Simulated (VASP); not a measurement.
Be3Se2O, 6 atoms in the cell. Symmetry: P-3m1, No. 164, trigonal system. The conventional cell has a = 5.314 Å, b = 5.314 Å, c = 4.346 Å, α = 90.00°, β = 90.00°, γ = 120.00°. Within 2.8 Å of Be (site symmetry 2/m) lie 2 Se at 2.08 Å and 4 Be at 2.66 Å. Se (site symmetry 3m) has 3 Be at 2.08 Å within 2.8 Å. Within 4.2 Å of O (site symmetry -3m) lie 6 Se at 3.16 Å and 12 Be at 3.43 Å. 

```yaml
Program: VASP 6.6.1
Task: single point
Functional: PBE
Potentials_or_basis: VASP PAW PBE potentials, release 64 (Be, Se, O)
Cutoff: 600 eV
k_mesh: 3 × 3 × 2
Occupations: gaussian, width 0.15 eV
Spin: no spin polarisation
Dipole_correction: no
Further_INCAR_settings: ALGO = Normal; EDIFF = 1e-06; NBANDS = 21
```

Potentials or basis: VASP PAW PBE potentials, release 64 (Be, Se, O).

Command:

```bash
$ cat potpaw_PBE.64/Be/POTCAR potpaw_PBE.64/Se/POTCAR potpaw_PBE.64/O/POTCAR > POTCAR
$ mpirun -np 1 vasp_std > vasp.out
```

Hardware: 1 thread of Intel(R) Xeon(R) Platinum 8375C CPU @ 2.90GHz (Ice Lake) (shared host).

**Question.** How long does it take, and how much memory?

**Answer.** Run time: 26 s on 1 thread of Intel(R) Xeon(R) Platinum 8375C CPU @ 2.90GHz (Ice Lake), on a shared host, peak memory 0.24 GiB. Counts: scf iterations 16, k points 6.
